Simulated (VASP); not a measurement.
# Sr in VASP: notebook

The runs below take Sr through single point, with PBEsol.

Everything below comes from runs of VASP 6.6.1. Logs are shortened: lines on timing, memory, paths and dates and some standing lists are left out, and cuts for length are marked.

## 1. The cell of the first run

The structure is cubic, space group Im-3m (No. 229). The conventional cell has a = 4.656 Å, b = 4.656 Å, c = 4.656 Å, α = 90.00°, β = 90.00°, γ = 90.00°. Within 5.3 Å of Sr (site symmetry m-3m) lie 14 Sr at 4.03 to 4.66 Å.

This isn't the form of Sr at room conditions, which is fcc.

## 2. Single point, PBEsol (strain -0.040 along x and y, -0.040 along z)

Contents of INCAR:

```
SYSTEM = Sr
  ALGO = Normal
  EDIFF = 1E-6
  ENCUT = 500
  GGA = PS
  GGA_COMPAT = .FALSE.
  ISIF = 2
  ISMEAR = 0
  LASPH = .TRUE.
  LCHARG = .TRUE.
  LELF = .TRUE.
  LREAL = .FALSE.
  LVHAR = .TRUE.
  LWAVE = .FALSE.
  NBANDS = 11
  NELM = 120
  PREC = Accurate
  SIGMA = 0.15
```

Contents of KPOINTS:

```
k-points
0
G
  14 14 14
  0 0 0
```

Contents of POSCAR:

```
Sr
1.0
   -2.3280000000      2.3280000000      2.3280000000
    2.3280000000     -2.3280000000      2.3280000000
    2.3280000000      2.3280000000     -2.3280000000
Sr
1
Direct
    0.0000000000      0.0000000000      0.0000000000
```

Potentials or basis: VASP PAW PBE potentials, release 64 (Sr_sv).

The run is started by

```sh
$ cat potpaw_PBE.64/Sr_sv/POTCAR > POTCAR
$ mpirun -np 1 vasp_std > vasp.out
```

OUTCAR:

```text
SYSTEM = Sr
   EDIFF = 1E-6
   ENCUT = 500
   GGA = PS
   ISIF = 2
   ISMEAR = 0
   LASPH = .TRUE.
   LREAL = .FALSE.
   NELM = 120
   PREC = Accurate

 ion  position               nearest neighbor table
   1  0.000  0.000  0.000-

  LATTYP: Found a body centered cubic cell.
 ALAT       =     4.6560000000

  Lattice vectors:

 A1 = (  -2.3280000000,   2.3280000000,   2.3280000000)
 A2 = (   2.3280000000,  -2.3280000000,   2.3280000000)
 A3 = (   2.3280000000,   2.3280000000,  -2.3280000000)

Analysis of symmetry for initial positions (statically):
=====================================================================
 Subroutine PRICEL returns:
 Original cell was already a primitive cell.

 Routine SETGRP: Setting up the symmetry group for a
 body centered cubic supercell.

 Subroutine GETGRP returns: Found 48 space group operations
 (whereof 48 operations were pure point group operations)
 out of a pool of 48 trial point group operations.

The static configuration has the point symmetry O_h .

Analysis of symmetry for dynamics (positions and initial velocities):
=====================================================================
 Subroutine PRICEL returns:
 Original cell was already a primitive cell.

 Routine SETGRP: Setting up the symmetry group for a
 body centered cubic supercell.

 Subroutine GETGRP returns: Found 48 space group operations
 (whereof 48 operations were pure point group operations)
 out of a pool of 48 trial point group operations.

The dynamic configuration has the point symmetry O_h .

 Subroutine INISYM returns: Found 48 space group operations
 (whereof 48 operations are pure point group operations),
 and found     1 'primitive' translations

----------------------------------------------------------------------------------------

                                     Primitive cell

  volume of cell :      50.4672

  direct lattice vectors                    reciprocal lattice vectors
    -2.328000000  2.328000000  2.328000000     0.000000000  0.214776632  0.214776632
     2.328000000 -2.328000000  2.328000000     0.214776632  0.000000000  0.214776632
     2.328000000  2.328000000 -2.328000000     0.214776632  0.214776632  0.000000000

  length of vectors
     4.032214280  4.032214280  4.032214280     0.303740026  0.303740026  0.303740026

  position of ions in fractional coordinates (direct lattice)
     0.000000000  0.000000000  0.000000000

  ion indices of the primitive-cell ions
   primitive index   ion index
                 1           1

----------------------------------------------------------------------------------------

 KPOINTS: k-points

Automatic generation of k-mesh.
 Grid dimensions read from file:
 generate k-points for:   14   14   14

 Generating k-lattice:

  Cartesian coordinates                     Fractional coordinates (reciprocal lattice)
     0.000000000  0.015341188  0.015341188     0.071428571  0.000000000  0.000000000
     0.015341188  0.000000000  0.015341188     0.000000000  0.071428571  0.000000000
     0.015341188  0.015341188  0.000000000     0.000000000  0.000000000  0.071428571

  Length of vectors
     0.021695716  0.021695716  0.021695716

  Shift w.r.t. Gamma in fractional coordinates (k-lattice)
     0.000000000  0.000000000  0.000000000

 Subroutine IBZKPT returns following result:
 ===========================================

 Found    104 irreducible k-points:

 Following reciprocal coordinates:
            Coordinates               Weight
  0.000000  0.000000  0.000000      1.000000
  0.071429  0.000000  0.000000     12.000000
  0.142857  0.000000  0.000000     12.000000
  0.214286  0.000000  0.000000     12.000000
  0.285714  0.000000  0.000000     12.000000
  0.357143  0.000000  0.000000     12.000000
[... 16 lines left out ...]
  0.285714  0.285714  0.000000     24.000000
  0.357143  0.285714 -0.000000     24.000000
 [... further k-points ...]
   k-points           NKPTS =    104   k-points in BZ     NKDIM =    104   number of bands    NBANDS=     11
   number of dos      NEDOS =    301   number of ions     NIONS =      1
   total plane-waves  NPLWV =  27000
   dimension x,y,z NGX =    30 NGY =   30 NGZ =   30
   dimension x,y,z NGXF=    60 NGYF=   60 NGZF=   60
   ions per type =               1
   NGX,Y,Z   is equivalent  to a cutoff of  12.37, 12.37, 12.37 a.u.
   NGXF,Y,Z  is equivalent  to a cutoff of  24.74, 24.74, 24.74 a.u.
 SYSTEM =  Sr
   PREC   = accura    normal or accurate (medium, high low for compatibility)
   ISTART =      0    job   : 0-new  1-cont  2-samecut
   ICHARG =      2    charge: 1-file 2-atom 10-const
   ISPIN  =      1    spin polarized calculation?
   LNONCOLLINEAR =      F non collinear calculations
   LSORBIT =      F    spin-orbit coupling
   LASPH  =      T    aspherical Exc in radial PAW
   ENCUT  =  500.0 eV  36.75 Ry    6.06 a.u.   7.35  7.35  7.35*2*pi/ulx,y,z
   NELM   =    120;   NELMIN=  2; NELMDL= -5     # of ELM steps
   EDIFF  = 0.1E-05   stopping-criterion for ELM
   LREAL  =      F    real-space projection
   EDIFFG = 0.1E-04   stopping-criterion for IOM
   NSW    =      0    number of steps for IOM
   IBRION =     -1    ionic relax: 0-MD 1-quasi-New 2-CG
   NFREE  =      0    steps in history (QN), initial steepest desc. (CG)
   ISIF   =      2    stress and relaxation
   ISYM   =      2    0-nonsym 1-usesym 2-fastsym
   POTIM  = 0.5000    time-step for ionic-motion
   TEBEG  =    0.0;   TEEND  =   0.0 temperature during run
   PSTRESS=    0.0 pullay stress
   NELECT =      10.0000    total number of electrons
   NUPDOWN=      -1.0000    fix difference up-down
   EMIN   =  10.00;   EMAX   =-10.00  energy-range for DOS
   EFERMI =   0.00;   METHOD = LEGACY
   ISMEAR =     0;   SIGMA  =   0.15  broadening in eV -4-tet -1-fermi 0-gaus
   EFERMI_NEDOS =   21; number of points for ismear=-14 and -15
   IALGO  =     38    algorithm
   IMIX   =      4    mixing-type and parameters
     AMIX     =   0.40;   BMIX     =  1.00
     AMIX_MAG =   1.60;   BMIX_MAG =  1.00
  volume/ion in A,a.u.               =      50.47       340.57
  Fermi-wavevector in a.u.,A,eV,Ry     =   0.954418  1.803588 12.393728  0.910913
  Thomas-Fermi vector in A             =   2.083163
   LORBIT       =      0    0 simple, 1 ext, 2 COOP (PROOUT), +10 PAW based schemes
   GGA     = PS    functional components
   LHFCALC =     F    Hartree Fock is set to
   AEXX    =    0.0000 exact exchange contribution
   IVDW    =     0    specifies the selected vdW correction
   LEPSILON=     F    determine dielectric tensor
   LRPA    =     F    only Hartree local field effects (RPA)
 non-spin polarized calculation
 Gauss-broadening in eV      SIGMA  =   0.15
  energy-cutoff  :      500.00
  volume of cell :       50.47
 maximum number of plane-waves:      1296
 NGX is ok and might be reduce to    30

 number of electron      10.0000000 magnetization

 Free energy of the ion-electron system (eV)
  ---------------------------------------------------
  ext. energy  EPLUGINS =         0.00000000
  ---------------------------------------------------
  free energy    TOTEN  =        -1.84278868 eV

  energy without entropy =       -1.83084772  energy(sigma->0) =       -1.83681820

 E-fermi :   1.7714     XC(G=0):  -7.7011

 val. band max:        1.7553626685   @ k =  -0.3571  -0.4286   0.1429
 cond. band min:       1.8157827170   @ k =  -0.4286  -0.4286   0.2143
 fundamental gap:      0.0604200485
 Fermi energy:         1.7713912955

 k-point     1 :       0.0000    0.0000    0.0000
  band No.  band energies     occupation
      1     -34.5722      2.00000
      2     -16.4526      2.00000
      3     -16.4526      2.00000
      4     -16.4526      2.00000
      5      -1.9902      2.00000
      6       4.2543      0.00000
      7       4.2543      0.00000
      8       4.2543      0.00000
      9       5.7024      0.00000
     10       5.7024      0.00000
     11      10.2059      0.00000

 k-point     2 :       0.0714    0.0000    0.0000
  band No.  band energies     occupation
      1     -34.5711      2.00000
      2     -16.4667      2.00000
      3     -16.4571      2.00000
      4     -16.4527      2.00000
      5      -1.8951      2.00000
      6       4.1675      0.00000
      7       4.1979      0.00000
      8       4.3477      0.00000
      9       5.5656      0.00000
     10       5.6958      0.00000
     11      10.3122      0.00000

 k-point     3 :       0.1429    0.0000    0.0000
  band No.  band energies     occupation
      1     -34.5679      2.00000
      2     -16.5056      2.00000
      3     -16.4696      2.00000
      4     -16.4528      2.00000
      5      -1.6175      2.00000
      6       3.9452      0.00000
      7       3.9600      0.00000
      8       4.6251      0.00000
      9       5.3818      0.00000
     10       5.6918      0.00000
     11      10.5152      0.00000

 k-point     4 :       0.2143    0.0000    0.0000
  band No.  band energies     occupation
      1     -34.5633      2.00000
      2     -16.5611      2.00000
      3     -16.4876      2.00000
      4     -16.4529      2.00000
      5      -1.1810      2.00000
      6       3.5222      0.00000
      7       3.6653      0.00000
      8       5.0773      0.00000
      9       5.3844      0.00000
     10       5.7232      0.00000
     11      10.3747      0.00000

 k-point     5 :       0.2857    0.0000    0.0000
  band No.  band energies     occupation
      1     -34.5581      2.00000
      2     -16.6215      2.00000
      3     -16.5074      2.00000
      4     -16.4531      2.00000
      5      -0.6283      2.00000
      6       3.0350      0.00000
      7       3.3956      0.00000
      8       5.5015      0.00000
      9       5.6871      0.00000
     10       5.8172      0.00000
     11       9.7369      0.00000
[... 211 lines left out ...]
 k-point    21 :       0.2857    0.2143    0.0000
  band No.  band energies     occupation
      1     -34.5491      2.00000
      2     -16.6780      2.00000
      3     -16.5640      2.00000
      4     -16.4796      2.00000
      5       0.7710      2.00000
      6       2.3372      0.00000
      7       2.8278      0.00000
      8       5.4765      0.00000
      9       6.0353      0.00000
     10       7.0498      0.00000
     11       7.9979      0.00000

 k-point    22 :       0.3571    0.2143   -0.0000
  band No.  band energies     occupation
      1     -34.5474      2.00000
      2     -16.6854      2.00000
      3     -16.5819      2.00000
      4     -16.4811      2.00000
      5       1.2514      2.00000
      6       2.1086      0.00148
      7       2.6810      0.00000
      8       5.4697      0.00000
      9       6.1333      0.00000
     10       7.0884      0.00000
     11       7.9574      0.00000

 k-point    23 :       0.2857    0.2857    0.0000
  band No.  band energies     occupation
      1     -34.5471      2.00000
      2     -16.6704      2.00000
      3     -16.5977      2.00000
      4     -16.4846      2.00000
      5       1.3489      1.99993
      6       2.1770      0.00013
      7       2.5283      0.00000
      8       5.6787      0.00000
      9       5.9113      0.00000
     10       6.9001      0.00000
     11       8.0351      0.00000

 k-point    24 :       0.3571    0.2857   -0.0000
  band No.  band energies     occupation
      1     -34.5464      2.00000
      2     -16.6598      2.00000
      3     -16.6180      2.00000
      4     -16.4861      2.00000
      5       1.7428      1.21272
      6       2.0439      0.01020
      7       2.3173      0.00000
      8       5.7282      0.00000
      9       6.0426      0.00000
     10       6.5264      0.00000
     11       8.3818      0.00000

 [... further k-points ...]

------------------------ aborting loop because EDIFF is reached ----------------------------------------

  FORCE on cell =-STRESS in cart. coord.  units (eV):
  Direction    XX          YY          ZZ          XY          YZ          ZX
  --------------------------------------------------------------------------------------
  -------------------------------------------------------------------------------------
  Total        0.0516842      0.0516842      0.0516842      0.0000000      0.0000000     -0.0000000
  in kB        1.6408136      1.6408136      1.6408136      0.0000000      0.0000000     -0.0000000
  external PRESSURE =       1.6408136 kB  Pullay stress =       0.0000000 kB

 VOLUME and BASIS-vectors are now :
 -----------------------------------------------------------------------------
  energy-cutoff  :      500.00
  volume of cell :       50.47
      direct lattice vectors                 reciprocal lattice vectors
    -2.328000000  2.328000000  2.328000000     0.000000000  0.214776632  0.214776632
     2.328000000 -2.328000000  2.328000000     0.214776632  0.000000000  0.214776632
     2.328000000  2.328000000 -2.328000000     0.214776632  0.214776632  0.000000000

 POSITION                                       TOTAL-FORCE (eV/Angst)
 -----------------------------------------------------------------------------------
      0.00000      0.00000      0.00000        -0.000000      0.000000     -0.000000
 -----------------------------------------------------------------------------------
    total drift:                                0.000000     -0.000000      0.000000

  FREE ENERGIE OF THE ION-ELECTRON SYSTEM (eV)
  ---------------------------------------------------
  free  energy   TOTEN  =        -1.8427886827 eV

  energy  without entropy=       -1.8308477206  energy(sigma->0) =       -1.83681820
```

Run time: 75 s. Hardware: 1 thread of Intel Xeon 8481C, shared host; peak memory 0.2 GiB.

Results:

| Property | Result |
| --- | --- |
| Free energy | -1.8428 eV |
| Pressure | 0.2 GPa |
| Band gap on the k mesh | zero (bands 5 and 6 overlap by 0.55 eV) |

Caveat: the cell differs from its parent crystal (strain -0.040 along x and y, -0.040 along z); the PAW data sets were made with another functional, which shifts forces and pressure a little.

## 3. Single point, PBEsol (strain +0.000 along x and y, -0.040 along z)

Contents of INCAR:

```
  ALGO = Normal
  EDIFF = 1E-6
  ENCUT = 500
  GGA = PS
  GGA_COMPAT = F
  ISIF = 2
  ISMEAR = 0
  LASPH = T
  LCHARG = F
  LREAL = F
  LWAVE = F
  NBANDS = 11
  NELM = 120
  PREC = Accurate
  SIGMA = 0.15
```

Contents of KPOINTS:

```
k-points
0
Gamma
  14 14 14
```

Contents of POSCAR:

```
Sr
1.0
   -2.4250000000      2.4250000000      2.3280000000
    2.4250000000     -2.4250000000      2.3280000000
    2.4250000000      2.4250000000     -2.3280000000
Sr
1
Direct
    0.0000000000      0.0000000000      0.0000000000
```

Potentials or basis: VASP PAW PBE potentials, release 64 (Sr_sv).

The run is started by

```sh
$ cat potpaw_PBE.64/Sr_sv/POTCAR > POTCAR
$ mpirun -np 1 vasp_std > vasp.out
```

OUTCAR:

```text
EDIFF = 1E-6
   ENCUT = 500
   GGA = PS
   ISIF = 2
   ISMEAR = 0
   LASPH = T
   LREAL = F
   NELM = 120
   PREC = Accurate

 ion  position               nearest neighbor table
   1  0.000  0.000  0.000-

  LATTYP: Found a body centered tetragonal cell.
 ALAT       =     4.8500000000
 C/A-ratio  =     0.9600000000

  Lattice vectors:

 A1 = (  -2.4250000000,   2.4250000000,   2.3280000000)
 A2 = (   2.4250000000,  -2.4250000000,   2.3280000000)
 A3 = (   2.4250000000,   2.4250000000,  -2.3280000000)

[... 514 lines left out ...]

 [... further k-points ...]

------------------------ aborting loop because EDIFF is reached ----------------------------------------

  FORCE on cell =-STRESS in cart. coord.  units (eV):
  Direction    XX          YY          ZZ          XY          YZ          ZX
  --------------------------------------------------------------------------------------
  -------------------------------------------------------------------------------------
  Total       -0.2683207     -0.2683207     -0.2260916      0.0000000      0.0000000      0.0000000
  in kB       -7.8505175     -7.8505175     -6.6149794      0.0000000      0.0000000      0.0000000
  external PRESSURE =      -7.4386715 kB  Pullay stress =       0.0000000 kB

 VOLUME and BASIS-vectors are now :
 -----------------------------------------------------------------------------
  energy-cutoff  :      500.00
  volume of cell :       54.76
      direct lattice vectors                 reciprocal lattice vectors
    -2.425000000  2.425000000  2.328000000     0.000000000  0.206185567  0.214776632
     2.425000000 -2.425000000  2.328000000     0.206185567  0.000000000  0.214776632
     2.425000000  2.425000000 -2.328000000     0.206185567  0.206185567  0.000000000

 POSITION                                       TOTAL-FORCE (eV/Angst)
 -----------------------------------------------------------------------------------
      0.00000      0.00000      0.00000         0.000000      0.000000      0.000000
 -----------------------------------------------------------------------------------
    total drift:                               -0.000000     -0.000000      0.000000

  FREE ENERGIE OF THE ION-ELECTRON SYSTEM (eV)
  ---------------------------------------------------
  free  energy   TOTEN  =        -1.8337467777 eV

  energy  without entropy=       -1.8201990259  energy(sigma->0) =       -1.82697290
```

OSZICAR:

```text
N       E                     dE             d eps       ncg     rms          rms(c)
DAV:   1     0.351570463341E+02    0.35157E+02   -0.46723E+03  5376   0.761E+02
DAV:   2    -0.158974566055E+00   -0.35316E+02   -0.34672E+02  6290   0.149E+02
DAV:   3    -0.177272478853E+01   -0.16138E+01   -0.15965E+01  8078   0.237E+01
DAV:   4    -0.183366180499E+01   -0.60937E-01   -0.60860E-01  7034   0.430E+00
DAV:   5    -0.183503151767E+01   -0.13697E-02   -0.13696E-02  7777   0.485E-01    0.114E+01
DAV:   6    -0.183398066523E+01    0.10509E-02   -0.61279E-03  6571   0.887E-01    0.638E+00
DAV:   7    -0.183368666680E+01    0.29400E-03   -0.11153E-02  6791   0.115E+00    0.258E-01
DAV:   8    -0.183371654318E+01   -0.29876E-04   -0.89673E-04  8113   0.182E-01    0.526E-02
DAV:   9    -0.183373912711E+01   -0.22584E-04   -0.25224E-05  6881   0.311E-02    0.229E-02
DAV:  10    -0.183374700919E+01   -0.78821E-05   -0.25355E-06  6935   0.145E-02    0.427E-03
DAV:  11    -0.183374677771E+01    0.23148E-06   -0.17469E-07  3788   0.352E-03
   1 F= -.18337468E+01 E0= -.18269729E+01  d E =-.135478E-01
```

stdout:

```text
POSCAR found type information on POSCAR Sr
 POSCAR found :  1 types and       1 ions
 scaLAPACK will be used
 -----------------------------------------------------------------------------
|                                                                             |
|                                                                             |
|     You enforced a specific xc type in the INCAR file but a different       |
|     I HOPE YOU KNOW WHAT YOU ARE DOING!                                     |
|                                                                             |
 -----------------------------------------------------------------------------

 LDA part: xc-table for (Slater+PW92), standard interpolation
 POSCAR, INCAR and KPOINTS ok, starting setup
 FFT: planning ... GRIDC
 FFT: planning ... GRID_SOFT
 FFT: planning ... GRID
 WAVECAR not read
 entering main loop
```

Run time: 84 s. Hardware: 1 thread of Intel Xeon (Emerald Rapids), shared host; peak memory 0.27 GiB.

Results:

- Free energy: -1.8337 eV
- Pressure: -0.7 GPa
- Band gap on the k mesh: zero (bands 5 and 6 overlap by 0.34 eV)

Levels at points of the mesh, in eV from the Fermi level:
| k point | band 3 | band 4 | band 5 | band 6 | band 7 | band 8 |
| --- | --- | --- | --- | --- | --- | --- |
| (0.00, 0.00, 0.00) | -18.43 | -18.43 | -3.66 | 2.20 | 2.45 | 2.45 |
| (0.50, 0.00, 0.00) | -18.50 | -18.43 | -0.99 | 0.28 | 1.12 | 3.57 |
| (0.50, 0.50, 0.00) | -18.49 | -18.42 | -1.08 | 0.16 | 1.38 | 3.32 |
| (0.50, 0.50, 0.50) | -18.58 | -18.57 | -0.18 | -0.10 | 3.43 | 3.43 |

Caveat: the cell differs from its parent crystal (strain +0.000 along x and y, -0.040 along z); the PAW data sets were made with another functional, which shifts forces and pressure a little.

The gap in the log of VASP goes by the Fermi energy; the results here count the filled bands.